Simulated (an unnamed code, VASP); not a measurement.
HBr: VASP beside the unnamed code

```
H Br
1.0
     3.33719    0.00000    0.00000
     0.00000    7.59441    0.00000
     0.00000    0.00000    7.26389
H Br
4 4
Direct
  0.00000 0.00000 0.00000
  0.00000 0.50000 0.50000
  0.50000 0.00000 0.50000
  0.50000 0.50000 0.00000
  0.50000 0.00000 0.00000
  0.50000 0.50000 0.50000
  0.00000 0.00000 0.50000
  0.00000 0.50000 0.00000
```

Change from the starting cell: strain along c alone, the other axes held, atoms relaxed: -4.5 %.

Alike in both runs: task single point; functional r2SCAN; k mesh 8 × 4 × 4; occupations gaussian, width 0.02 eV; no spin polarisation.

|  | VASP | unnamed code |
| --- | --- | --- |
| version | VASP 6.6.1 | unnamed code |
| potentials or method | VASP PAW PBE potentials, release 64 (H, Br) | scalar-relativistic, plane waves, PAW |
| plane-wave cutoff (eV) | 520 | 500 |
| valence electrons in the cell | 32 | 32 |

The unnamed code gave:

```
gap on the k mesh at the Fermi level (eV)                     : 1.53
least direct gap on the mesh (eV)                             : 1.60
pressure (GPa)                                                : 0.2
traceless stress, the component that is largest in VASP (GPa) : 0.24
```

Task: Which values does VASP return?

Result: gap on the k mesh at the Fermi level (eV): 1.52; least direct gap on the mesh (eV): 1.60; pressure (GPa): 0.2; traceless stress, the component that is largest in VASP (GPa): 0.27.

VASP's potentials were made for PBE, not for r2SCAN. The functional is the same, so the differences come from potentials, cutoffs and numerics.
